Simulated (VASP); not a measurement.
K2Bi6F19 (a cell with a defect), 27 atoms in the cell. The cell holds a defect, 27 atoms: a = 8.609 Å, b = 8.609 Å, c = 8.609 Å, α = 60.00°, β = 60.00°, γ = 60.00°. 

| Item | Value |
| --- | --- |
| Program | VASP 6.6.1 |
| Task | single point |
| Functional | PBE |
| Potentials or basis | VASP PAW PBE potentials, release 64 (K_sv, Bi_d, F) |
| Cutoff | 520 eV |
| k mesh | 1 × 1 × 1 |
| Occupations | fermi-dirac, width 0.05 eV |
| Spin | no spin polarisation |
| Dipole correction | no |
| Charge | 1 |
| Further INCAR settings | ALGO = Normal; EDIFF = 1e-06; NBANDS = 140; NELECT = 240.0 |

Potentials or basis: VASP PAW PBE potentials, release 64 (K_sv, Bi_d, F).

Run with:

```bash
$ cat potpaw_PBE.64/K_sv/POTCAR potpaw_PBE.64/Bi_d/POTCAR potpaw_PBE.64/F/POTCAR > POTCAR
$ mpirun -np 1 vasp_gam > vasp.out
```

Hardware: 1 thread of Intel(R) Xeon(R) Processor (Emerald Rapids), on a shared host.

Problem. How long does it take, and how much memory?

Solution. Run time: 2.1 min on 1 thread of Intel(R) Xeon(R) Processor (Emerald Rapids), with other jobs on the host, peak memory 0.56 GiB. Counts: scf iterations 16, k points 1.
